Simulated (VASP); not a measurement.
# Ge (P-1) in VASP: a series of runs, part 2 of 2

VASP 6.6.1. The steps go on from the part before.

## 3. Single point, r2SCAN0

Input file POSCAR:

```
Ge
1.0
   -0.0282083000      2.1019966500      2.1134578200
    2.0716247400     -0.0325513900      2.1178009100
    2.0429605600      2.0776755600     -0.0038872100
Ge
1
Direct
    0.0000000000      0.0000000000      0.0000000000
```

Input file INCAR.step1:

```
PREC = Accurate
ENCUT = 520
EDIFF = 1E-5
ISMEAR = -1
SIGMA = 0.05
LREAL = False
LASPH = True
NELM = 60
ALGO = Normal
ISIF = 2
LWAVE = True
LCHARG = False
NBANDS = 13
GGA = PE
```

Input file INCAR.step2:

```
PREC = Accurate
ENCUT = 520
EDIFF = 1E-7
ISMEAR = -1
SIGMA = 0.05
LREAL = False
LASPH = True
NELM = 60
ALGO = Normal
ISIF = 2
LWAVE = False
LCHARG = False
METAGGA = R2SCAN
LHFCALC = True
AEXX = 0.25
LMIXTAU = True
PRECFOCK = Normal
NBANDS = 13
ISTART = 1
```

Input file KPOINTS:

```
Automatic mesh
0
Gamma
  6 6 6
```

Potentials or basis: VASP PAW PBE potentials, release 64 (Ge_d).

Command:

```bash
cat potpaw_PBE.64/Ge_d/POTCAR > POTCAR
cp INCAR.step1 INCAR
mpirun -np 1 vasp_std > vasp.out
cp INCAR.step2 INCAR
mpirun -np 1 vasp_std > vasp.out
```

OUTCAR:

```text
PREC = Accurate
   ENCUT = 520
   EDIFF = 1E-7
   ISMEAR = -1
   LREAL = False
   LASPH = True
   NELM = 60
   ISIF = 2
   METAGGA = R2SCAN
   LHFCALC = True
   AEXX = 0.25
   PRECFOCK = Normal
   ISTART = 1

 ion  position               nearest neighbor table
   1  0.000  0.000  0.000-

  LATTYP: Found a triclinic cell.
 ALAT       =     2.9627300503
 B/A-ratio  =     1.0100697834
 C/A-ratio  =     1.0061399040
 COS(alpha) =     0.0053359435
 COS(beta)  =     0.4924352833
 COS(gamma) =     0.5212386751

  Lattice vectors:

 A1 = (  -2.0716247400,   0.0325513900,  -2.1178009100)
 A2 = (  -0.0286641800,   2.1102269500,  -2.1216881200)
 A3 = (   0.0282083000,  -2.1019966500,  -2.1134578200)

Analysis of symmetry for initial positions (statically):
=====================================================================
 Subroutine PRICEL returns:
 Original cell was already a primitive cell.

 Routine SETGRP: Setting up the symmetry group for a
 triclinic supercell.

 Subroutine GETGRP returns: Found  2 space group operations
 (whereof  2 operations were pure point group operations)
 out of a pool of  2 trial point group operations.

The static configuration has the point symmetry S_2 .

Analysis of symmetry for dynamics (positions and initial velocities):
=====================================================================
 Subroutine PRICEL returns:
 Original cell was already a primitive cell.

 Routine SETGRP: Setting up the symmetry group for a
 triclinic supercell.

 Subroutine GETGRP returns: Found  2 space group operations
 (whereof  2 operations were pure point group operations)
 out of a pool of  2 trial point group operations.

The dynamic configuration has the point symmetry S_2 .

 Subroutine INISYM returns: Found  2 space group operations
 (whereof  2 operations are pure point group operations),
[... 125 lines left out ...]
   NKREDZ  =     1    reduce k-point grid by
   AEXX    =    0.2500 exact exchange contribution
   HFSCREEN=    0.0000 screening length (either q_TF or 0.3 A-1)
   HFSCREENC=   0.0000 screening length for correlation (either q_TF or 0.3 A-1)
   ENCUTFOCK=  -1.0 apply spherical cutoff to Coloumb kernel
   IVDW    =     0    specifies the selected vdW correction
   LEPSILON=     F    determine dielectric tensor
   LRPA    =     F    only Hartree local field effects (RPA)
 non-spin polarized calculation
  energy-cutoff  :      520.00
  volume of cell :       18.47
 maximum number of plane-waves:       527
 NGX is ok and might be reduce to    24

 number of electron      13.9999997 magnetization

 Free energy of the ion-electron system (eV)
  ---------------------------------------------------
  ext. energy  EPLUGINS =         0.00000000
  ---------------------------------------------------
  free energy    TOTEN  =       -12.17408519 eV

  energy without entropy =      -12.17333487  energy(sigma->0) =      -12.17371003

 E-fermi :   7.0657     XC(G=0):  -9.7767

 val. band max:        7.0641549683   @ k =  -0.1667   0.1667   0.5000
 cond. band min:       7.4297826761   @ k =   0.5000  -0.1667   0.1667
 fundamental gap:      0.3656277078
 Fermi energy:         7.0656915502

 k-point     1 :       0.0000    0.0000    0.0000
  band No.  band energies     occupation
      1     -22.1834      2.00000
      2     -22.1775      2.00000
      3     -22.1703      2.00000
      4     -22.1265      2.00000
      5     -22.1119      2.00000
      6      -9.0196      2.00000
      7      17.5338      0.00000
      8      17.9401      0.00000
      9      18.3775      0.00000
     10      22.4890      0.00000
     11      22.8247      0.00000
     12      23.4928      0.00000
     13      24.0070      0.00000
[... 354 lines left out ...]
  band No.  band energies     occupation
      1     -22.1851      2.00000
      2     -22.1637      2.00000
      3     -22.1404      2.00000
      4     -22.0993      2.00000
      5     -22.0714      2.00000
      6      -2.8622      2.00000
      7       1.4924      2.00000
      8      11.4044      0.00000
      9      13.6274      0.00000
     10      18.0203      0.00000
     11      24.4318      0.00000
     12      25.7825      0.00000
     13      28.9295      0.00000

 [... further k-points ...]

------------------------ aborting loop because EDIFF is reached ----------------------------------------

  FORCE on cell =-STRESS in cart. coord.  units (eV):
  Direction    XX          YY          ZZ          XY          YZ          ZX
  --------------------------------------------------------------------------------------
  -------------------------------------------------------------------------------------
  Total        0.5086507      0.4409689      0.0981932     -0.9847345     -0.2154969     -0.0855110
  in kB       44.1163230     38.2461427      8.5164966    -85.4080472    -18.6904890     -7.4165454
  external PRESSURE =      30.2929874 kB  Pullay stress =       0.0000000 kB

 VOLUME and BASIS-vectors are now :
 -----------------------------------------------------------------------------
  energy-cutoff  :      520.00
  volume of cell :       18.47
      direct lattice vectors                 reciprocal lattice vectors
    -0.028208300  2.101996650  2.113457820    -0.238187753  0.234650641  0.236601016
     2.071624740 -0.032551390  2.117800910     0.238148446 -0.233728457  0.235639525
     2.042960560  2.077675560 -0.003887210     0.244707081  0.240247785 -0.235678831

 POSITION                                       TOTAL-FORCE (eV/Angst)
 -----------------------------------------------------------------------------------
      0.00000      0.00000      0.00000         0.000000      0.000000     -0.000000
 -----------------------------------------------------------------------------------
    total drift:                                0.000000      0.000000      0.000000

  FREE ENERGIE OF THE ION-ELECTRON SYSTEM (eV)
  ---------------------------------------------------
  free  energy   TOTEN  =       -12.1740851870 eV

  energy  without entropy=      -12.1733348712  energy(sigma->0) =      -12.17371003
```

OUTCAR.step1:

```text
PREC = Accurate
   ENCUT = 520
   EDIFF = 1E-5
   ISMEAR = -1
   LREAL = False
[... 605 lines left out ...]

 POSITION                                       TOTAL-FORCE (eV/Angst)
 -----------------------------------------------------------------------------------
      0.00000      0.00000      0.00000         0.000000      0.000000     -0.000000
 -----------------------------------------------------------------------------------
    total drift:                               -0.000000      0.000000      0.000000

  FREE ENERGIE OF THE ION-ELECTRON SYSTEM (eV)
  ---------------------------------------------------
  free  energy   TOTEN  =        -4.0189971775 eV

  energy  without entropy=       -4.0068167629  energy(sigma->0) =       -4.01290697
```

OSZICAR.step1:

```text
N       E                     dE             d eps       ncg     rms          rms(c)
DAV:   1     0.617155129330E+02    0.61716E+02   -0.70858E+03  3245   0.300E+03
DAV:   2     0.127600860889E+01   -0.60440E+02   -0.57576E+02  3045   0.413E+02
DAV:   3    -0.396526174957E+01   -0.52413E+01   -0.52146E+01  3332   0.704E+01
DAV:   4    -0.403081574828E+01   -0.65554E-01   -0.65541E-01  3477   0.849E+00
DAV:   5    -0.403141220368E+01   -0.59646E-03   -0.59645E-03  3397   0.889E-01    0.113E+00
DAV:   6    -0.402294252008E+01    0.84697E-02   -0.50720E-03  3727   0.153E+00    0.631E-01
DAV:   7    -0.401912072607E+01    0.38218E-02   -0.36691E-03  3677   0.962E-01    0.553E-02
DAV:   8    -0.401899268534E+01    0.12804E-03   -0.34225E-04  3572   0.440E-01    0.222E-02
DAV:   9    -0.401899717746E+01   -0.44921E-05   -0.50582E-06  2481   0.365E-02
   1 F= -.40189972E+01 E0= -.40129070E+01  d E =-.121804E-01
```

Run time: 3 h. Hardware: 1 thread of Intel Xeon Platinum 8488C (Sapphire Rapids), shared host; peak memory 0.18 GiB.

What came out:

```
Free energy            : -12.1741 eV
Pressure               : 3.0 GPa
Band gap on the k mesh : zero (bands 7 and 8 overlap by 13.83 eV)
```

Stress tensor (GPa, compression positive):
```
 4.41 -8.54 -0.74
-8.54  3.82 -1.87
-0.74 -1.87  0.85
```

Caveat: the k points lie up to 0.44 Å⁻¹ apart, too coarse for converged energies and pressures of a metal; the PAW data sets were made with another functional, which shifts forces and pressure a little.

## 4. Single point, HSE06

POSCAR is that of step 3.

Input file INCAR.step1:

```
SYSTEM = Ge
PREC = Accurate
ENCUT = 520
EDIFF = 1E-5
ISMEAR = -1
SIGMA = 0.05
LREAL = .FALSE.
LASPH = .TRUE.
NELM = 60
ALGO = Normal
ISIF = 2
LWAVE = .TRUE.
GGA = PE
NBANDS = 13
```

Input file INCAR.step2:

```
SYSTEM = Ge
PREC = Accurate
ENCUT = 520
EDIFF = 1E-6
ISMEAR = -1
SIGMA = 0.05
LREAL = .FALSE.
LASPH = .TRUE.
NELM = 60
ALGO = Normal
ISIF = 2
LWAVE = .FALSE.
LCHARG = .TRUE.
GGA = PE
LHFCALC = .TRUE.
HFSCREEN = 0.2079
PRECFOCK = Normal
LELF = .TRUE.
LVHAR = .TRUE.
ISTART = 1
NBANDS = 13
```

Input file KPOINTS:

```
Automatic mesh
0
G
  6 6 6
  0 0 0
```

Command:

```bash
cat potpaw_PBE.64/Ge_d/POTCAR > POTCAR
cp INCAR.step1 INCAR
mpirun -np 1 vasp_std > vasp.out
cp INCAR.step2 INCAR
mpirun -np 1 vasp_std > vasp.out
```

It took 88 min on 1 thread of Intel Xeon Platinum 8488C (Sapphire Rapids), shared host; peak memory 0.27 GiB.

It converged, with:

| Property | Result |
| --- | --- |
| Free energy | -4.6790 eV |
| Pressure | 4.4 GPa |
| Band gap on the k mesh | zero (bands 7 and 8 overlap by 12.66 eV) |

Stress tensor (GPa, compression positive):
```
 4.06 -7.20  0.00
-7.20  3.54 -1.51
 0.00 -1.51  5.50
```

Levels at points of the mesh, in eV from the Fermi level:
```
           k point  band 3  band 4  band 5  band 6  band 7  band 8  band 9  band 10  band 11  band 12
(0.00, 0.00, 0.00)  -28.31  -28.27  -28.26  -15.15    9.70   10.08   10.50    14.50    14.82    15.46
(0.50, 0.00, 0.00)  -28.30  -28.22  -28.22   -9.19   -6.65    7.63    8.25    12.91    13.55    14.27
(0.00, 0.50, 0.00)  -28.31  -28.22  -28.22   -9.25   -6.67    7.73    8.30    13.02    13.65    14.24
(0.50, 0.50, 0.00)  -28.22  -28.21  -28.20   -6.50   -5.26    2.57    3.67     6.65     7.60    29.40
(0.00, 0.00, 0.50)  -28.31  -28.22  -28.21   -8.84   -6.55    7.44    7.75    12.86    13.27    13.56
(0.50, 0.00, 0.50)  -28.22  -28.21  -28.20   -6.37   -5.20    2.87    3.11     6.96     7.06    29.14
(0.00, 0.50, 0.50)  -28.22  -28.21  -28.20   -6.01   -4.99    2.62    2.79     6.61     6.87    29.22
(0.50, 0.50, 0.50)  -28.31  -28.22  -28.21   -8.79   -6.53    7.35    7.71    12.77    13.17    13.59
```

Caveat: the k points lie up to 0.44 Å⁻¹ apart, too coarse for converged energies and pressures of a metal; the PAW data sets were made with another functional, which shifts forces and pressure a little.

## 5. The runs side by side

| level | spin | k mesh | smearing | grid for exact exchange (PRECFOCK) | share of exact exchange | screening parameter | gap on the mesh (eV) | pressure (GPa) |
| --- | --- | --- | --- | --- | --- | --- | --- | --- |
| PBE | non-collinear, zero start, SOC | 8 × 8 × 8 | methfessel-paxton 0.01 eV | - | - | - | - | 4.3 |
| r2SCAN0 | off | 6 × 6 × 6 | fermi-dirac 0.05 eV | Normal | 0.25 | - | none | 3.0 |
| HSE06 | off | 6 × 6 × 6 | fermi-dirac 0.05 eV | Normal | 0.25 | 0.2079 1/Å | none | 4.4 |

Alike in all rows: task single point; potentials or basis VASP PAW PBE potentials, release 64 (Ge_d); cell as given; cutoff (eV) 520.

Caveats: some runs use coarse meshes; the PAW data sets were made with another functional, which shifts forces and pressure a little (at least some runs); the cell stands under pressure (at least some runs).

Total energies depend on the potentials used, so only differences within one code and one set of settings carry meaning.

The gap in the log of VASP goes by the Fermi energy; the results here count the filled bands.